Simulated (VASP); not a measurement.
Al3In5As8:

```xyz
64
Lattice="11.8606 0.0000 0.0000 0.0000 11.8606 0.0000 0.0000 0.0000 11.8606" Properties=species:S:1:pos:R:3 pbc="T T T"
Al   11.8516   11.8184    0.0008
Al   11.8547    5.9508    5.9254
Al    5.9689    0.0032    5.9060
Al    2.9483    2.9731    5.9353
Al    8.8951    2.9680    5.9098
Al    2.9466    5.9657    8.9091
Al    8.8602   11.8092    2.9605
Al    8.8833    0.0005    8.9218
Al    8.8895    5.9042    2.9588
Al    0.0169    2.9634    8.9351
Al   11.8487    8.9153    2.9732
Al    5.8741    8.9180    2.9655
In    0.0486   11.8591    5.9311
In    0.0312    5.9363   11.8429
In    5.9423    0.0080    0.0321
In    5.9282    5.9482    0.0077
In    5.9351    5.9099    5.9380
In    2.9987    2.9324    0.0108
In    2.9819    8.8961    0.0152
In    2.9470    8.8979    5.8864
In    8.8962    2.9950    0.0182
In    8.8894    8.8904   11.8528
In    8.8743    8.9264    5.9353
In    2.9777    0.0141    2.9688
In    2.9458   11.8386    8.9147
In    2.9546    5.9628    2.9790
In    8.8677    5.9328    8.9020
In    0.0060    2.9642    2.9574
In    0.0035    8.9293    8.8724
In    5.9317    2.9541    2.9523
In    5.9173    2.9614    8.9099
In    5.9112    8.8927    8.8712
As    1.4995    1.5215    1.4456
As    1.4785    1.5025    7.4343
As    1.4861    7.4214    1.4611
As    1.4729    7.3866    7.4376
As    7.4287    1.4882    1.5120
As    7.3992    1.4901    7.4302
As    7.4099    7.3689    1.4746
As    7.3927    7.3915    7.4301
As    4.4678    4.4680    1.4941
As    4.4686    4.4589    7.4142
As    4.4433   10.3823    1.4456
As    4.4592   10.3794    7.4032
As   10.3735    4.4267    1.5022
As   10.3604    4.4422    7.4566
As   10.3680   10.3907    1.4659
As   10.3728   10.3906    7.3830
As    4.4345    1.5023    4.4923
As    4.4323    1.5156   10.3524
As    4.4433    7.4108    4.4213
As    4.4302    7.4102   10.3930
As   10.3921    1.5028    4.4500
As   10.3756    1.4984   10.3778
As   10.3612    7.3984    4.4337
As   10.3922    7.4056   10.3871
As    1.5394    4.4647    4.4662
As    1.4863    4.4666   10.3822
As    1.4914   10.3791    4.4321
As    1.4530   10.3791   10.3635
As    7.3740    4.4358    4.4636
As    7.4053    4.4577   10.3844
As    7.4244   10.4027    4.4610
As    7.4134   10.3638   10.3961
```

| Quantity | Value |
| --- | --- |
| Program | VASP 6.6.1 |
| Task | relaxation of volume and atoms at fixed shape |
| Functional | PBEsol |
| Potentials or basis | VASP PAW PBE potentials, release 64 (Al, In_d, As) |
| Cutoff | 500 eV |
| k mesh | 1 × 1 × 1, shifted |
| Occupations | fermi-dirac, width 0.05 eV |
| Spin | no spin polarisation |

At the start: pressure 0.7 GPa; volume 26.07 Å³/atom.

**Question.** Where does the relaxation end?

**Answer.** Over 16 steps the energy falls by 43.7 meV/atom; space group P1 (No. 1, to 0.1 Å) before and after.

Step by step:
```
step  energy change (eV)  largest force (eV/Å)  pressure (GPa)  volume (Å³)
   1              0.0000                1.6325            0.74      1668.48
   2             -1.6793                0.7896           -0.71      1697.54
   3             -1.9663                0.6042           -1.43      1715.70
   4             -2.4777                0.5039            0.39      1660.71
   5             -2.4787                0.4972            0.49      1658.04
   6             -2.6777                0.2277            0.18      1664.57
   7             -2.7124                0.2759            0.00      1668.61
   8             -2.7581                0.1153           -0.05      1669.74
   9             -2.7694                0.1383           -0.09      1670.66
  10             -2.7821                0.0739            0.09      1665.97
  11             -2.7830                0.0738            0.16      1664.25
  12             -2.7896                0.0620           -0.07      1670.48
  13             -2.7897                0.0630           -0.05      1669.79
  14             -2.7937                0.0412           -0.02      1669.15
  15             -2.7948                0.0433            0.00      1668.56
  16             -2.7966                0.0249            0.02      1668.11
```

Final structure:
```cif
data_structure
_symmetry_space_group_name_H-M 'P 1'
_symmetry_Int_Tables_number 1
_cell_length_a 11.8597
_cell_length_b 11.8597
_cell_length_c 11.8597
_cell_angle_alpha 90.000
_cell_angle_beta 90.000
_cell_angle_gamma 90.000
_cell_volume 1668.11
loop_
_atom_site_label
_atom_site_type_symbol
_atom_site_fract_x
_atom_site_fract_y
_atom_site_fract_z
_atom_site_occupancy
Al1 Al 0.99538 0.00066 0.99976 1
Al2 Al 0.99894 0.49534 0.49955 1
Al3 Al 0.50268 0.00281 0.49813 1
Al4 Al 0.24800 0.25204 0.50373 1
Al5 Al 0.75195 0.24684 0.49952 1
Al6 Al 0.24399 0.49613 0.74478 1
Al7 Al 0.74950 0.99769 0.25226 1
Al8 Al 0.75175 0.00400 0.74701 1
Al9 Al 0.75187 0.50191 0.25516 1
Al10 Al 0.99855 0.24959 0.74560 1
Al11 Al 0.99442 0.74963 0.25088 1
Al12 Al 0.50457 0.75226 0.25208 1
In1 In 0.99670 0.00451 0.49990 1
In2 In 0.00106 0.50002 0.00024 1
In3 In 0.50561 0.99881 0.00246 1
In4 In 0.49975 0.50340 0.00230 1
In5 In 0.50032 0.49800 0.49813 1
In6 In 0.24561 0.25021 0.99693 1
In7 In 0.24818 0.75116 0.00195 1
In8 In 0.24895 0.74890 0.49815 1
In9 In 0.75557 0.24657 0.00050 1
In10 In 0.75254 0.75487 0.00718 1
In11 In 0.75061 0.75253 0.49418 1
In12 In 0.24971 0.99920 0.25276 1
In13 In 0.24792 0.00377 0.74789 1
In14 In 0.24771 0.50232 0.25498 1
In15 In 0.75385 0.49513 0.74572 1
In16 In 0.99669 0.25043 0.25405 1
In17 In 0.00033 0.75013 0.74936 1
In18 In 0.50395 0.24929 0.25774 1
In19 In 0.50075 0.24861 0.74363 1
In20 In 0.49925 0.75226 0.74883 1
As1 As 0.11645 0.11961 0.12002 1
As2 As 0.12381 0.13729 0.62363 1
As3 As 0.11731 0.63159 0.13267 1
As4 As 0.12207 0.61377 0.62210 1
As5 As 0.63323 0.11971 0.13312 1
As6 As 0.63217 0.12018 0.61721 1
As7 As 0.62733 0.62663 0.13983 1
As8 As 0.62645 0.62479 0.62324 1
As9 As 0.37319 0.37293 0.12795 1
As10 As 0.36392 0.37543 0.62310 1
As11 As 0.38301 0.86899 0.13146 1
As12 As 0.37936 0.88283 0.61702 1
As13 As 0.86951 0.38249 0.13183 1
As14 As 0.87984 0.36580 0.61650 1
As15 As 0.88145 0.88404 0.13484 1
As16 As 0.86957 0.88084 0.62933 1
As17 As 0.37288 0.12734 0.39003 1
As18 As 0.37762 0.12412 0.87605 1
As19 As 0.38355 0.63223 0.36916 1
As20 As 0.36467 0.61842 0.86625 1
As21 As 0.86103 0.12364 0.37380 1
As22 As 0.88165 0.12018 0.86673 1
As23 As 0.88172 0.61888 0.37163 1
As24 As 0.87270 0.62527 0.87583 1
As25 As 0.12562 0.37369 0.38721 1
As26 As 0.12076 0.37404 0.86187 1
As27 As 0.11436 0.86878 0.37057 1
As28 As 0.11873 0.88231 0.88064 1
As29 As 0.64038 0.37554 0.37906 1
As30 As 0.62541 0.37309 0.87521 1
As31 As 0.61908 0.88230 0.36894 1
As32 As 0.63405 0.88135 0.86862 1
```

Caveat: the PAW data sets were made with another functional, which shifts forces and pressure a little.

Cost: the PBEsol cell relaxation behind this (64 atoms in its input) took 64 min of wall time on 4 MPI ranks of AMD EPYC 9R14 (Zen 4). Command: `mpirun -np 4 vasp_std > vasp.out`. The host was shared with other jobs, which can slow a run.
